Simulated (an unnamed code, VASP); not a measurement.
# One calculation of Ta4H3, two programs

```xyz
7
Lattice="4.7013 0.0000 0.0000 -2.3506 4.0714 0.0000 0.0000 0.0000 5.7984" Properties=species:S:1:pos:R:3 pbc="T T T"
Ta    0.0000    2.7143    1.3926
Ta    0.0000    2.7143    4.4058
Ta    2.3506    1.3571    4.4058
Ta    2.3506    1.3571    1.3926
H     2.4024    0.0000    2.8992
H    -1.2012    2.0805    2.8992
H     1.1495    1.9909    2.8992
```

Alike in both runs: functional PBE; k mesh 4 × 4 × 3; occupations gaussian, width 0.2 eV; no spin polarisation.

The unnamed code relaxed the structure, and its values are those at the end. VASP's run is a single point on that final structure, the one shown.

|  | VASP | unnamed code |
| --- | --- | --- |
| version | VASP 6.6.1 | unnamed code |
| potentials or method | VASP PAW PBE potentials, release 64 (Ta_pv, H) | scalar-relativistic, plane waves, PAW |
| plane-wave cutoff (eV) | 500 | 420 |
| valence electrons in the cell | 47 | 55 |

|  | VASP | unnamed code | unnamed code less VASP |
| --- | --- | --- | --- |
| gap on the k mesh at the Fermi level (eV) | none | none | - |
| pressure (GPa) | 0.2 | 0.2 | -0.03 |
| rms of the force components (eV/Å) | 0.010 | 0.003 | -0.0065 |

A gap of «none» marks a metal or a gap that the smearing closes. VASP's potentials hold 47 valence electrons a cell and the unnamed code's 55, so a difference there can come from the potentials and not from the codes.

The k mesh is coarse, so the values compare programs but aren't converged. Spin-orbit coupling is off throughout.

Time and hardware:

- unnamed code: 23 s of wall time on 1 thread of an Intel Xeon Platinum 8488C (Sapphire Rapids), started by `dft run input.yaml --threads 1 --pin off --max-ram 2560MiB --backend cpu --events-out ev --progress --plain --runs-dir out`.

Each time is that of a single run on a shared host, so it is rough. The unnamed code's time covers its whole relaxation, of 11 steps. The unnamed code was a development build. These times show the scale of the cost.
